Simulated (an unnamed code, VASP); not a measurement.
Al2Cu in VASP and in the unnamed code

```
Al Cu
1.0
     4.08803    0.00000    0.00000
     0.00000    4.08803    2.85133
     0.00000   -4.08803    2.85133
Al Cu
4 2
Cartesian
  2.0440 0.0000 4.2770
  2.0440 0.0000 1.4257
  0.0000 1.9940 1.4257
  0.0000 -1.9940 1.4257
  0.0000 0.0000 2.8378
  0.0000 0.0000 0.0135
```

Change from the starting cell: mode 18 (357.7 1/cm) frozen in, largest displacement +0.050 Å.

Alike in both runs: task single point; functional r2SCAN; k mesh 12 × 10 × 10; occupations gaussian, width 0.15 eV; no spin polarisation.

|  | VASP | unnamed code |
| --- | --- | --- |
| version | VASP 6.6.1 | unnamed code |
| potentials or method | VASP PAW PBE potentials, release 64 (Al, Cu) | scalar-relativistic, plane waves, PAW |
| plane-wave cutoff (eV) | 520 | 500 |
| valence electrons in the cell | 34 | 50 |

|  | VASP | unnamed code | unnamed code less VASP |
| --- | --- | --- | --- |
| gap on the k mesh at the Fermi level (eV) | none | none | - |
| pressure (GPa) | 0.1 | 0.2 | +0.13 |
| traceless stress, the component that is largest in VASP (GPa) | -0.51 | -0.53 | -0.014 |
| rms of the force components (eV/Å) | 0.252 | 0.252 | -0.0003 |

VASP's potentials were made for PBE, not for r2SCAN. Atom by atom the forces differ by 0.000 eV/Å (rms over components). A gap of «none» marks a metal or a gap that the smearing closes. The functional is the same, so the differences come from potentials, cutoffs and numerics. VASP's potentials hold 34 valence electrons a cell and the unnamed code's 50, so a difference there can come from the potentials and not from the codes.

Cost of the runs:

|  | VASP | unnamed code |
| --- | --- | --- |
| wall time | not given | 15 s |
| run on | 1 core | 2 threads |
| processor | Intel Xeon 6975P-C (Granite Rapids) | AMD EPYC 9R45 (Zen 5) |
| launch command | `mpirun -np 1 vasp_std > vasp.out` | `dft run input.yaml --threads 2 --pin off --max-ram 5120MiB --backend cpu --events-out ev --progress --plain --runs-dir out` |

Each run was timed once on a host shared with other jobs, which can slow it. A time includes anything else that the run computed. The unnamed code was a development build. These times show the scale of the cost.
